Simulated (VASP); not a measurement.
A run of VASP 6.6.1 is set up as follows.

The input POSCAR:

```
Sn
1.0
    0.0000000000      3.2702054692      3.2702054692
    3.2702054692      0.0000000000      3.2702054692
    3.2702054692      3.2702054692      0.0000000000
Sn
2
Direct
    0.0000000000      0.0000000000      0.0000000000
    0.2500000000      0.2500000000      0.2500000000
```

File INCAR.step1:

```
ALGO = Normal
EDIFF = 1E-5
ENCUT = 550
GGA = PE
GGA_COMPAT = False
ISMEAR = 0
LASPH = True
LCHARG = False
LREAL = False
LWAVE = True
NBANDS = 21
NELM = 120
PREC = Accurate
SIGMA = 0.1
```

INCAR.step2

```
ALGO = Normal
EDIFF = 1E-6
ENCUT = 550
GGA_COMPAT = False
ISIF = 2
ISMEAR = 0
ISTART = 1
LASPH = True
LCHARG = False
LMIXTAU = True
LREAL = False
LWAVE = False
METAGGA = R2SCAN
NBANDS = 21
NELM = 120
PREC = Accurate
SIGMA = 0.1
```

Contents of KPOINTS:

```
k-points
0
Gamma
  12 12 12
```

Potentials or basis: VASP PAW PBE potentials, release 64 (Sn_d).

Command:

```sh
$ cat potpaw_PBE.64/Sn_d/POTCAR > POTCAR
$ cp INCAR.step1 INCAR
$ mpirun -np 1 vasp_std > vasp.out
$ cp INCAR.step2 INCAR
$ mpirun -np 1 vasp_std > vasp.out
```

Predict the band gap on the k mesh.

zero (filled and empty bands touch).

What does it give for the pressure?

0.5 GPa.

Caveat: the PAW data sets were made with another functional, which shifts forces and pressure a little; spin-orbit coupling is left out, which moves the levels of the heavy elements.

Run time: the r2SCAN single point behind this (2 atoms in its input) took 4.3 min of wall time on one MPI rank of Intel Xeon 8481C. The host was shared, so the time is rough.
